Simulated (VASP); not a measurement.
# HfBr2 (Fm-3m) in VASP: single point with r2SCAN

Aim: the single point of HfBr2 with r2SCAN.

Everything below comes from runs of VASP 6.6.1. Logs are shortened: lines on timing, memory, paths and dates and some standing lists are left out, and cuts for length are marked.

## 1. The cell of the first run

Symmetry: Fm-3m, No. 225, cubic system. The conventional cell has a = 6.890 Å, b = 6.890 Å, c = 6.890 Å, α = 90.00°, β = 90.00°, γ = 90.00°. Hf (site symmetry m-3m) has 8 Br at 2.98 Å within 3.9 Å. Br (site symmetry -43m) has 4 Hf at 2.98 Å and 6 Br at 3.45 Å within 3.9 Å.

## 2. Single point, r2SCAN

Contents of POSCAR:

```
HfBr2
1.0
    0.0000000000      3.4450730000      3.4450730000
    3.4450730000      0.0000000000      3.4450730000
    3.4450730000      3.4450730000      0.0000000000
Hf Br
1 2
Direct
    0.0000000000      0.0000000000      0.0000000000
    0.2500000000      0.2500000000      0.2500000000
    0.7500000000      0.7500000000      0.7500000000
```

Contents of INCAR.step1:

```
SYSTEM = HfBr2
PREC     = Accurate       ! precision mode
ENCUT    = 550            ! plane-wave cutoff, eV
ISMEAR   = 0              ! smearing method
SIGMA    = 0.0681         ! smearing width, eV
LREAL    = .FALSE.        ! projectors in reciprocal space
LASPH    = .TRUE.         ! aspherical terms in the spheres
NELM     = 120            ! most SCF steps
NBANDS   = 19             ! bands
GGA      = PE             ! functional
ALGO     = Normal         ! electronic algorithm
EDIFF    = 1E-5           ! SCF threshold, eV
LWAVE    = .TRUE.         ! write WAVECAR
LCHARG   = .FALSE.        ! write CHGCAR
GGA_COMPAT= .FALSE.
```

Contents of INCAR.step2:

```
SYSTEM = HfBr2
PREC     = Accurate       ! precision mode
ENCUT    = 550            ! plane-wave cutoff, eV
EDIFF    = 1E-6           ! SCF threshold, eV
ISMEAR   = 0              ! smearing method
SIGMA    = 0.0681         ! smearing width, eV
LREAL    = .FALSE.        ! projectors in reciprocal space
LASPH    = .TRUE.         ! aspherical terms in the spheres
NELM     = 120            ! most SCF steps
ALGO     = Normal         ! electronic algorithm
ISIF     = 2              ! what is computed and relaxed
LWAVE    = .FALSE.        ! write WAVECAR
LCHARG   = .FALSE.        ! write CHGCAR
METAGGA  = R2SCAN         ! meta-GGA
LMIXTAU  = .TRUE.       
NBANDS   = 19             ! bands
ISTART   = 1            
GGA_COMPAT= .FALSE.
```

Contents of KPOINTS:

```
regular mesh
0
G
  9 9 9
  0 0 0
```

Potentials or basis: VASP PAW PBE potentials, release 64 (Hf_pv, Br).

The run is started by

```bash
$ cat potpaw_PBE.64/Hf_pv/POTCAR potpaw_PBE.64/Br/POTCAR > POTCAR
$ cp INCAR.step1 INCAR
$ mpirun -np 1 vasp_std > vasp.out
$ cp INCAR.step2 INCAR
$ mpirun -np 1 vasp_std > vasp.out
```

OUTCAR:

```text
SYSTEM = HfBr2
   PREC = Accurate
   ENCUT = 550
   EDIFF = 1E-6
   ISMEAR = 0
   LREAL = .FALSE.
   LASPH = .TRUE.
   NELM = 120
   ISIF = 2
   METAGGA = R2SCAN
   ISTART = 1

 ion  position               nearest neighbor table
   1  0.000  0.000  0.000-   3 2.98   3 2.98   3 2.98   2 2.98   3 2.98   2 2.98   2 2.98   2 2.98

   2  0.250  0.250  0.250-   1 2.98   1 2.98   1 2.98   1 2.98
   3  0.750  0.750  0.750-   1 2.98   1 2.98   1 2.98   1 2.98

  LATTYP: Found a face centered cubic cell.
 ALAT       =     6.8901460000

  Lattice vectors:

 A1 = (   0.0000000000,   3.4450730000,   3.4450730000)
 A2 = (   3.4450730000,   0.0000000000,   3.4450730000)
 A3 = (   3.4450730000,   3.4450730000,   0.0000000000)

Analysis of symmetry for initial positions (statically):
=====================================================================
 Subroutine PRICEL returns:
 Original cell was already a primitive cell.

 Routine SETGRP: Setting up the symmetry group for a
 face centered cubic supercell.

 Subroutine GETGRP returns: Found 48 space group operations
 (whereof 48 operations were pure point group operations)
 out of a pool of 48 trial point group operations.

The static configuration has the point symmetry O_h .

Analysis of symmetry for dynamics (positions and initial velocities):
=====================================================================
 Subroutine PRICEL returns:
 Original cell was already a primitive cell.

 Routine SETGRP: Setting up the symmetry group for a
 face centered cubic supercell.

 Subroutine GETGRP returns: Found 48 space group operations
 (whereof 48 operations were pure point group operations)
 out of a pool of 48 trial point group operations.

The dynamic configuration has the point symmetry O_h .

 Subroutine INISYM returns: Found 48 space group operations
 (whereof 48 operations are pure point group operations),
 and found     1 'primitive' translations

----------------------------------------------------------------------------------------

                                     Primitive cell

  volume of cell :      81.7759

  direct lattice vectors                    reciprocal lattice vectors
     0.000000000  3.445073000  3.445073000    -0.145134806  0.145134806  0.145134806
     3.445073000  0.000000000  3.445073000     0.145134806 -0.145134806  0.145134806
     3.445073000  3.445073000  0.000000000     0.145134806  0.145134806 -0.145134806

  length of vectors
     4.872068960  4.872068960  4.872068960     0.251380857  0.251380857  0.251380857

  position of ions in fractional coordinates (direct lattice)
     0.000000000  0.000000000  0.000000000
     0.250000000  0.250000000  0.250000000
     0.750000000  0.750000000  0.750000000

  ion indices of the primitive-cell ions
   primitive index   ion index
                 1           1
                 2           2
                 3           3

----------------------------------------------------------------------------------------

 KPOINTS: regular mesh

Automatic generation of k-mesh.
 Grid dimensions read from file:
 generate k-points for:    9    9    9

 Generating k-lattice:

  Cartesian coordinates                     Fractional coordinates (reciprocal lattice)
    -0.016126090  0.016126090  0.016126090     0.111111111  0.000000000  0.000000000
     0.016126090 -0.016126090  0.016126090     0.000000000  0.111111111  0.000000000
     0.016126090  0.016126090 -0.016126090     0.000000000  0.000000000  0.111111111

  Length of vectors
     0.027931206  0.027931206  0.027931206

  Shift w.r.t. Gamma in fractional coordinates (k-lattice)
     0.000000000  0.000000000  0.000000000

 Subroutine IBZKPT returns following result:
 ===========================================

 Found     35 irreducible k-points:

 Following reciprocal coordinates:
            Coordinates               Weight
  0.000000  0.000000  0.000000      1.000000
  0.111111  0.000000  0.000000      8.000000
  0.222222  0.000000  0.000000      8.000000
  0.333333  0.000000  0.000000      8.000000
  0.444444  0.000000  0.000000      8.000000
  0.111111  0.111111  0.000000      6.000000
[... 16 lines left out ...]
 -0.333333  0.333333  0.000000     12.000000
  0.444444  0.444444  0.000000      6.000000
 [... further k-points ...]
   k-points           NKPTS =     35   k-points in BZ     NKDIM =     35   number of bands    NBANDS=     19
   number of dos      NEDOS =    301   number of ions     NIONS =      3
   total plane-waves  NPLWV =  64000
   dimension x,y,z NGX =    40 NGY =   40 NGZ =   40
   dimension x,y,z NGXF=    80 NGYF=   80 NGZF=   80
   ions per type =               1   2
   NGX,Y,Z   is equivalent  to a cutoff of  13.65, 13.65, 13.65 a.u.
   NGXF,Y,Z  is equivalent  to a cutoff of  27.30, 27.30, 27.30 a.u.
 SYSTEM =  HfBr2
   PREC   = accura    normal or accurate (medium, high low for compatibility)
   ISTART =      1    job   : 0-new  1-cont  2-samecut
   ICHARG =      0    charge: 1-file 2-atom 10-const
   ISPIN  =      1    spin polarized calculation?
   LNONCOLLINEAR =      F non collinear calculations
   LSORBIT =      F    spin-orbit coupling
   LASPH  =      T    aspherical Exc in radial PAW
   ENCUT  =  550.0 eV  40.42 Ry    6.36 a.u.   9.32  9.32  9.32*2*pi/ulx,y,z
   NELM   =    120;   NELMIN=  2; NELMDL=  0     # of ELM steps
   EDIFF  = 0.1E-05   stopping-criterion for ELM
   LREAL  =      F    real-space projection
   EDIFFG = 0.1E-04   stopping-criterion for IOM
   NSW    =      0    number of steps for IOM
   IBRION =     -1    ionic relax: 0-MD 1-quasi-New 2-CG
   NFREE  =      0    steps in history (QN), initial steepest desc. (CG)
   ISIF   =      2    stress and relaxation
   ISYM   =      2    0-nonsym 1-usesym 2-fastsym
   POTIM  = 0.5000    time-step for ionic-motion
   TEBEG  =    0.0;   TEEND  =   0.0 temperature during run
   PSTRESS=    0.0 pullay stress
   NELECT =      24.0000    total number of electrons
   NUPDOWN=      -1.0000    fix difference up-down
   EMIN   =  10.00;   EMAX   =-10.00  energy-range for DOS
   EFERMI =   0.00;   METHOD = LEGACY
   ISMEAR =     0;   SIGMA  =   0.07  broadening in eV -4-tet -1-fermi 0-gaus
   EFERMI_NEDOS =   21; number of points for ismear=-14 and -15
   IALGO  =     38    algorithm
   IMIX   =      4    mixing-type and parameters
     AMIX     =   0.40;   BMIX     =  1.00
     AMIX_MAG =   1.60;   BMIX_MAG =  1.00
  volume/ion in A,a.u.               =      27.26       183.95
  Fermi-wavevector in a.u.,A,eV,Ry     =   1.087936  2.055902 16.103930  1.183605
  Thomas-Fermi vector in A             =   2.224107
   LORBIT       =      0    0 simple, 1 ext, 2 COOP (PROOUT), +10 PAW based schemes
   METAGGA = R2SCAN    functional components
   LHFCALC =     F    Hartree Fock is set to
   AEXX    =    0.0000 exact exchange contribution
   IVDW    =     0    specifies the selected vdW correction
   LEPSILON=     F    determine dielectric tensor
   LRPA    =     F    only Hartree local field effects (RPA)
 non-spin polarized calculation
 Gauss-broadening in eV      SIGMA  =   0.07
  energy-cutoff  :      550.00
  volume of cell :       81.78
 maximum number of plane-waves:      2421
 NGX is ok and might be reduce to    40

 number of electron      24.0000000 magnetization

 Free energy of the ion-electron system (eV)
  ---------------------------------------------------
  ext. energy  EPLUGINS =         0.00000000
  ---------------------------------------------------
  free energy    TOTEN  =       -72.89307290 eV

  energy without entropy =      -72.87442379  energy(sigma->0) =      -72.88374835

 E-fermi :   4.7586     XC(G=0):  -9.7957

 val. band max:        4.7535490195   @ k =   0.3333   0.2222   0.1111
 cond. band min:       4.7682757014   @ k =   0.4444   0.1111   0.0000
 fundamental gap:      0.0147266819
 Fermi energy:         4.7586084589

 k-point     1 :       0.0000    0.0000    0.0000
  band No.  band energies     occupation
      1     -29.1729      2.00000
      2     -29.1729      2.00000
      3     -29.1729      2.00000
      4     -14.0287      2.00000
      5     -12.5670      2.00000
      6      -2.3192      2.00000
[... 11 lines left out ...]
     18       7.9032      0.00000
     19       7.9032      0.00000

 k-point     2 :       0.1111    0.0000    0.0000
  band No.  band energies     occupation
      1     -29.1741      2.00000
      2     -29.1731      2.00000
      3     -29.1731      2.00000
      4     -13.9788      2.00000
      5     -12.6160      2.00000
      6      -2.2645      2.00000
[... 11 lines left out ...]
     18       8.4043      0.00000
     19       8.4043      0.00000

 k-point     3 :       0.2222    0.0000    0.0000
  band No.  band energies     occupation
      1     -29.1773      2.00000
      2     -29.1735      2.00000
      3     -29.1735      2.00000
      4     -13.8391      2.00000
      5     -12.7497      2.00000
      6      -2.1083      2.00000
[... 11 lines left out ...]
     18       8.9768      0.00000
     19       9.1337      0.00000

 k-point     4 :       0.3333    0.0000    0.0000
  band No.  band energies     occupation
      1     -29.1808      2.00000
      2     -29.1740      2.00000
      3     -29.1739      2.00000
      4     -13.6375      2.00000
      5     -12.9384      2.00000
      6      -1.8755      2.00000
[... 407 lines left out ...]
     18       9.5003      0.00000
     19      10.5194      0.00000

 k-point    23 :      -0.3333    0.3333    0.0000
  band No.  band energies     occupation
      1     -29.1805      2.00000
      2     -29.1797      2.00000
      3     -29.1751      2.00000
      4     -13.2638      2.00000
      5     -13.2330      2.00000
      6      -3.1119      2.00000
[... 11 lines left out ...]
     18       9.9145      0.00000
     19      10.6223      0.00000

 k-point    24 :       0.4444    0.4444    0.0000
  band No.  band energies     occupation
      1     -29.1839      2.00000
      2     -29.1760      2.00000
      3     -29.1760      2.00000
      4     -13.4228      2.00000
      5     -13.0458      2.00000
      6      -3.4732      2.00000
[... 11 lines left out ...]
     18       8.4806      0.00000
     19      10.7682      0.00000

 [... further k-points ...]

------------------------ aborting loop because EDIFF is reached ----------------------------------------

  FORCE on cell =-STRESS in cart. coord.  units (eV):
  Direction    XX          YY          ZZ          XY          YZ          ZX
  --------------------------------------------------------------------------------------
  -------------------------------------------------------------------------------------
  Total       -3.3053814     -3.3053814     -3.3053814      0.0000000     -0.0000000     -0.0000000
  in kB      -64.7600062    -64.7600062    -64.7600062      0.0000000     -0.0000000     -0.0000000
  external PRESSURE =     -64.7600062 kB  Pullay stress =       0.0000000 kB

 VOLUME and BASIS-vectors are now :
 -----------------------------------------------------------------------------
  energy-cutoff  :      550.00
  volume of cell :       81.78
      direct lattice vectors                 reciprocal lattice vectors
     0.000000000  3.445073000  3.445073000    -0.145134806  0.145134806  0.145134806
     3.445073000  0.000000000  3.445073000     0.145134806 -0.145134806  0.145134806
     3.445073000  3.445073000  0.000000000     0.145134806  0.145134806 -0.145134806

 POSITION                                       TOTAL-FORCE (eV/Angst)
 -----------------------------------------------------------------------------------
      0.00000      0.00000      0.00000         0.000000      0.000000      0.000000
      1.72254      1.72254      1.72254         0.000000      0.000000      0.000000
      5.16761      5.16761      5.16761        -0.000000     -0.000000     -0.000000
 -----------------------------------------------------------------------------------
    total drift:                               -0.000000     -0.000000      0.000000

  FREE ENERGIE OF THE ION-ELECTRON SYSTEM (eV)
  ---------------------------------------------------
  free  energy   TOTEN  =       -72.8930729008 eV

  energy  without entropy=      -72.8744237938  energy(sigma->0) =      -72.88374835
```

Run time: 5.1 min. Hardware: 1 thread of Intel Xeon 8481C, shared host; peak memory 0.29 GiB.

Results:

- Free energy: -72.8931 eV
- Pressure: -6.5 GPa
- Band gap on the k mesh: zero (bands 12 and 13 overlap by 0.43 eV)

Levels at points of the mesh, in eV from the Fermi level:
```tsv
k point	band 8	band 9	band 10	band 11	band 12	band 13	band 14	band 15	band 16	band 17
(0.00, 0.00, 0.00)	-7.08	-4.50	-4.50	-4.50	-0.41	-0.41	-0.05	2.98	2.98	2.98
```

Caveat: the cell stands under tension; the PAW data sets were made with another functional, which shifts forces and pressure a little; spin-orbit coupling is left out, which moves the levels of the heavy elements.
